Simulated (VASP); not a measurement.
# SnTeSe in VASP: single point with HSE06

Aim: the single point of SnTeSe with HSE06.

All numbers are computed with VASP 6.6.1; they aren't measurements. Logs are shortened: lines on timing, memory, paths and dates and some standing lists are left out, and cuts for length are marked.

## Step 1: The cell of the first run

The cell holds a slab with vacuum, 3 atoms: a = 3.952 Å, b = 3.982 Å, c = 30.337 Å, α = 90.00°, β = 90.00°, γ = 119.75°.

## Step 2: Single point, HSE06 (uniaxial x strain -1.0%)

Contents of POSCAR:

```
SnTeSe
1.0
    3.9516273362      0.0000000000      0.0000000000
   -1.9758136681      3.4567774338      0.0000000000
    0.0000000000      0.0000000000     30.3372957568
Sn Se Te
1 1 1
Direct
   -0.0010592094     -0.0021184188      0.2994177516
    0.3329058468      0.6658116936      0.3501846097
    0.6681533626      0.3363067252      0.2403912696
```

Contents of INCAR.step1:

```
PREC = Accurate ; ENCUT = 520
EDIFF = 1E-5 ; ISMEAR = -1
SIGMA = 0.02 ; LREAL = False
LASPH = True ; NELM = 60
ALGO = Normal ; ISIF = 2
LWAVE = True ; LCHARG = False
LDIPOL = True ; IDIPOL = 3
DIPOL = 0.5 0.5 0.297 ; GGA = PE
NBANDS = 20 ; KPAR = 2
```

Contents of INCAR.step2:

```
PREC = Accurate ; ENCUT = 520
EDIFF = 1E-6 ; ISMEAR = -1
SIGMA = 0.02 ; LREAL = False
LASPH = True ; NELM = 60
ALGO = Normal ; ISIF = 2
LWAVE = False ; LCHARG = False
LDIPOL = True ; IDIPOL = 3
DIPOL = 0.5 0.5 0.297 ; GGA = PE
LHFCALC = True ; HFSCREEN = 0.2079
PRECFOCK = Normal ; ISTART = 1
NBANDS = 20 ; KPAR = 2
```

Contents of KPOINTS:

```
regular mesh
0
Gamma
  6 6 1
```

Potentials or basis: VASP PAW PBE potentials, release 64 (Sn_d, Se, Te).

Command:

```sh
$ cat potpaw_PBE.64/Sn_d/POTCAR potpaw_PBE.64/Se/POTCAR potpaw_PBE.64/Te/POTCAR > POTCAR
$ cp INCAR.step1 INCAR
$ mpirun -np 2 vasp_std > vasp.out
$ cp INCAR.step2 INCAR
$ mpirun -np 2 vasp_std > vasp.out
```

OUTCAR:

```text
PREC = Accurate
   ENCUT = 520
   EDIFF = 1E-6
   ISMEAR = -1
   LREAL = False
   LASPH = True
   NELM = 60
   ISIF = 2
   GGA = PE
   LHFCALC = True
   HFSCREEN = 0.2079
   PRECFOCK = Normal
   ISTART = 1

 ion  position               nearest neighbor table
   1  0.999  0.998  0.299-   2 2.76   2 2.76   2 2.78   3 2.90   3 2.91   3 2.91
   2  0.333  0.666  0.350-   1 2.76   1 2.76   1 2.78
   3  0.668  0.336  0.240-   1 2.90   1 2.91   1 2.91

  LATTYP: Found a base centered orthorhombic cell.
 ALAT       =     3.9516273362
 B/A-ratio  =     1.7495462703
 C/A-ratio  =     7.6771651716

  Lattice vectors:

 A1 = (   1.9758136681,  -3.4567774338,   0.0000000000)
 A2 = (   1.9758136681,   3.4567774338,   0.0000000000)
 A3 = (   0.0000000000,   0.0000000000,  30.3372957568)

Analysis of symmetry for initial positions (statically):
=====================================================================
 Subroutine PRICEL returns:
 Original cell was already a primitive cell.

 Routine SETGRP: Setting up the symmetry group for a
 base centered orthorhombic supercell.

 Subroutine GETGRP returns: Found  2 space group operations
 (whereof  2 operations were pure point group operations)
 out of a pool of  8 trial point group operations.

The static configuration has the point symmetry C_1h.

Analysis of symmetry for dynamics (positions and initial velocities):
=====================================================================
 Subroutine PRICEL returns:
 Original cell was already a primitive cell.

 Routine SETGRP: Setting up the symmetry group for a
 base centered orthorhombic supercell.

 Subroutine GETGRP returns: Found  2 space group operations
 (whereof  2 operations were pure point group operations)
 out of a pool of  8 trial point group operations.

The dynamic configuration has the point symmetry C_1h.

 Subroutine INISYM returns: Found  2 space group operations
 (whereof  2 operations are pure point group operations),
 and found     1 'primitive' translations

----------------------------------------------------------------------------------------

                                     Primitive cell

  volume of cell :     414.4043

  direct lattice vectors                    reciprocal lattice vectors
     3.951627336  0.000000000  0.000000000     0.253060300  0.144643388  0.000000000
    -1.975813668  3.456777434  0.000000000     0.000000000  0.289286776  0.000000000
     0.000000000  0.000000000 30.337295757     0.000000000  0.000000000  0.032962727

  length of vectors
     3.951627336  3.981601421 30.337295757     0.291481089  0.289286776  0.032962727

  position of ions in fractional coordinates (direct lattice)
     0.998940791  0.997881581  0.299417752
     0.332905847  0.665811694  0.350184610
     0.668153363  0.336306725  0.240391270

  ion indices of the primitive-cell ions
   primitive index   ion index
                 1           1
                 2           2
                 3           3

----------------------------------------------------------------------------------------

 KPOINTS: regular mesh

Automatic generation of k-mesh.
 Grid dimensions read from file:
 generate k-points for:    6    6    1

 Generating k-lattice:

  Cartesian coordinates                     Fractional coordinates (reciprocal lattice)
     0.042176717  0.024107231  0.000000000     0.166666667 -0.000000000  0.000000000
     0.000000000  0.048214463  0.000000000     0.000000000  0.166666667  0.000000000
     0.000000000  0.000000000  0.032962727     0.000000000  0.000000000  1.000000000

  Length of vectors
     0.048580182  0.048214463  0.032962727

  Shift w.r.t. Gamma in fractional coordinates (k-lattice)
     0.000000000  0.000000000  0.000000000

 Subroutine IBZKPT returns following result:
 ===========================================

 Found     13 irreducible k-points:

 Following reciprocal coordinates:
            Coordinates               Weight
  0.000000  0.000000  0.000000      1.000000
  0.166667  0.000000  0.000000      4.000000
  0.333333 -0.000000  0.000000      4.000000
  0.500000  0.000000  0.000000      2.000000
  0.000000  0.166667  0.000000      2.000000
  0.166667  0.166667  0.000000      4.000000
  0.333333  0.166667  0.000000      4.000000
  0.500000  0.166667  0.000000      4.000000
 -0.333333  0.166667  0.000000      2.000000
  0.000000  0.333333  0.000000      2.000000
  0.166667  0.333333  0.000000      4.000000
  0.333333  0.333333  0.000000      2.000000
  0.000000  0.500000  0.000000      1.000000
   k-points           NKPTS =     13   k-points in BZ     NKDIM =     36   number of bands    NBANDS=     20
   number of dos      NEDOS =    301   number of ions     NIONS =      3
   total plane-waves  NPLWV = 216000
   dimension x,y,z NGX =    30 NGY =   30 NGZ =  240
   dimension x,y,z NGXF=    60 NGYF=   60 NGZF=  480
   ions per type =               1   1   1
   NGX,Y,Z   is equivalent  to a cutoff of  12.62, 12.53, 13.15 a.u.
   NGXF,Y,Z  is equivalent  to a cutoff of  25.24, 25.05, 26.30 a.u.
 SYSTEM =  unknown system
   PREC   = accura    normal or accurate (medium, high low for compatibility)
   ISTART =      1    job   : 0-new  1-cont  2-samecut
   ICHARG =      0    charge: 1-file 2-atom 10-const
   ISPIN  =      1    spin polarized calculation?
   LNONCOLLINEAR =      F non collinear calculations
   LSORBIT =      F    spin-orbit coupling
   LASPH  =      T    aspherical Exc in radial PAW
   ENCUT  =  520.0 eV  38.22 Ry    6.18 a.u.   7.35  7.40 56.41*2*pi/ulx,y,z
   NELM   =     60;   NELMIN=  2; NELMDL=  0     # of ELM steps
   EDIFF  = 0.1E-05   stopping-criterion for ELM
   LREAL  =      F    real-space projection
   EDIFFG = 0.1E-04   stopping-criterion for IOM
   NSW    =      0    number of steps for IOM
   IBRION =     -1    ionic relax: 0-MD 1-quasi-New 2-CG
   NFREE  =      0    steps in history (QN), initial steepest desc. (CG)
   ISIF   =      2    stress and relaxation
   ISYM   =      3    0-nonsym 1-usesym 2-fastsym
   POTIM  = 0.5000    time-step for ionic-motion
   TEBEG  =    0.0;   TEEND  =   0.0 temperature during run
   PSTRESS=    0.0 pullay stress
   NELECT =      26.0000    total number of electrons
   NUPDOWN=      -1.0000    fix difference up-down
   EMIN   =  10.00;   EMAX   =-10.00  energy-range for DOS
   EFERMI =   0.00;   METHOD = LEGACY
   ISMEAR =    -1;   SIGMA  =   0.02  broadening in eV -4-tet -1-fermi 0-gaus
   EFERMI_NEDOS =   21; number of points for ismear=-14 and -15
   IALGO  =     38    algorithm
   IMIX   =      1    mixing-type and parameters
     AMIX     =   0.40;   BMIX     =  1.00
     AMIX_MAG =   1.60;   BMIX_MAG =  1.00
  volume/ion in A,a.u.               =     138.13       932.18
  Fermi-wavevector in a.u.,A,eV,Ry     =   0.650516  1.229297  5.757589  0.423171
  Thomas-Fermi vector in A             =   1.719819
   LORBIT       =      0    0 simple, 1 ext, 2 COOP (PROOUT), +10 PAW based schemes
   GGA     = PE    functional components
   LHFCALC =     T    Hartree Fock is set to
   PRECFOCK=normal    Normal, Fast or Accurate (Low or Medium for compatibility)
   ENCUT4O =  -1.0   cutoff for four orbital integrals eV
   NKREDX  =     1    reduce k-point grid by
   NKREDY  =     1    reduce k-point grid by
   NKREDZ  =     1    reduce k-point grid by
   AEXX    =    0.2500 exact exchange contribution
   HFSCREEN=    0.2079 screening length (either q_TF or 0.3 A-1)
   HFSCREENC=   0.2079 screening length for correlation (either q_TF or 0.3 A-1)
   ENCUTFOCK=  -1.0 apply spherical cutoff to Coloumb kernel
   IVDW    =     0    specifies the selected vdW correction
   LEPSILON=     F    determine dielectric tensor
   LRPA    =     F    only Hartree local field effects (RPA)
 non-spin polarized calculation
  energy-cutoff  :      520.00
  volume of cell :      414.40
 maximum number of plane-waves:     11251
 NGX is ok and might be reduce to    30
  NGX = 24; NGY = 24; NGZ =180

 number of electron      26.0000001 magnetization

 dipolmoment           0.000000      0.000000      0.031451 electrons x Angstroem

 Free energy of the ion-electron system (eV)
  ---------------------------------------------------
  ext. energy  EPLUGINS =         0.00000000
  ---------------------------------------------------
  free energy    TOTEN  =       -13.53281217 eV

  energy without entropy =      -13.53276820  energy(sigma->0) =      -13.53279019

 E-fermi :  -3.2171     XC(G=0):  -2.0013

 val. band max:       -3.3354070035   @ k =   0.0000   0.0000   0.0000
 cond. band min:      -3.0848215666   @ k =   0.5000   0.0000   0.0000
 fundamental gap:      0.2505854369
 Fermi energy:        -3.2171442916

 k-point     1 :       0.0000    0.0000    0.0000
  band No.  band energies     occupation
      1     -27.3203      2.00000
      2     -27.3173      2.00000
      3     -27.2733      2.00000
      4     -27.2713      2.00000
      5     -27.2689      2.00000
      6     -18.3177      2.00000
[... 12 lines left out ...]
     19       2.0114      0.00000
     20       2.2545      0.00000

 k-point     2 :       0.1667    0.0000    0.0000
  band No.  band energies     occupation
      1     -27.3266      2.00000
      2     -27.3147      2.00000
      3     -27.2746      2.00000
      4     -27.2682      2.00000
      5     -27.2668      2.00000
      6     -18.0730      2.00000
[... 12 lines left out ...]
     19       2.4434      0.00000
     20       2.6772      0.00000
[... 212 lines left out ...]
      3     -27.2689      2.00000
      4     -27.2653      2.00000
      5     -27.2530      2.00000
      6     -16.9376      2.00000
[... 12 lines left out ...]
     19       4.8627      0.00000
     20       5.1620      0.00000

 k-point    13 :       0.0000    0.5000    0.0000
  band No.  band energies     occupation
      1     -27.3558      2.00000
      2     -27.3056      2.00000
      3     -27.2816      2.00000
      4     -27.2561      2.00000
      5     -27.2512      2.00000
      6     -17.1282      2.00000
[... 12 lines left out ...]
     19       4.5631      0.00000
     20       4.6675      0.00000

------------------------ aborting loop because EDIFF is reached ----------------------------------------

 vacuum level on the upper side and lower side of the slab       (xc-potential included)         0.162        -0.204

  FORCE on cell =-STRESS in cart. coord.  units (eV):
  Direction    XX          YY          ZZ          XY          YZ          ZX
  --------------------------------------------------------------------------------------
  -------------------------------------------------------------------------------------
  Total       -0.1553887     -0.5008312     -0.8039193      0.0000000      0.0558365      0.0000000
  in kB       -0.6007667     -1.9363226     -3.1081272      0.0000000      0.2158759      0.0000000
  external PRESSURE =      -1.8817388 kB  Pullay stress =       0.0000000 kB

 VOLUME and BASIS-vectors are now :
 -----------------------------------------------------------------------------
  energy-cutoff  :      520.00
  volume of cell :      414.40
      direct lattice vectors                 reciprocal lattice vectors
     3.951627336  0.000000000  0.000000000     0.253060300  0.144643388  0.000000000
    -1.975813668  3.456777434  0.000000000     0.000000000  0.289286776  0.000000000
     0.000000000  0.000000000 30.337295757     0.000000000  0.000000000  0.032962727

 POSITION                                       TOTAL-FORCE (eV/Angst)
 -----------------------------------------------------------------------------------
      1.97581      3.44945      9.08352        -0.000000      0.033802     -0.147626
      0.00000      2.30156     10.62365         0.000000     -0.001350     -0.162753
      1.97581      1.16254      7.29282         0.000000     -0.032452      0.310378
 -----------------------------------------------------------------------------------
    total drift:                               -0.000000     -0.000297      0.000078

  FREE ENERGIE OF THE ION-ELECTRON SYSTEM (eV)
  ---------------------------------------------------
  free  energy   TOTEN  =       -13.5328121714 eV

  energy  without entropy=      -13.5327682024  energy(sigma->0) =      -13.53279019

 vacuum level on the upper side and lower side of the slab         2.371         2.007
```

Wall time 34 min (2 MPI ranks of Intel Xeon Platinum 8259CL at 2.50GHz (Skylake/Cascade Lake), shared host); peak memory 0.8 GiB.

What came out:

| Property | Result |
| --- | --- |
| Free energy | -13.5328 eV |
| Largest force | 0.312 eV/Å |
| Band gap on the k mesh | 0.25 eV (least direct gap 1.04 eV) |

Forces in eV/Å, atoms in the order of the input:
```
Sn   0.000  0.034 -0.148
Se   0.000 -0.001 -0.163
Te   0.000 -0.032  0.310
```

Caveat: the cell differs from its parent crystal (uniaxial x strain -1.0%); the PAW data sets were made with another functional, which shifts forces and pressure a little; spin-orbit coupling is left out, which moves the levels of the heavy elements.
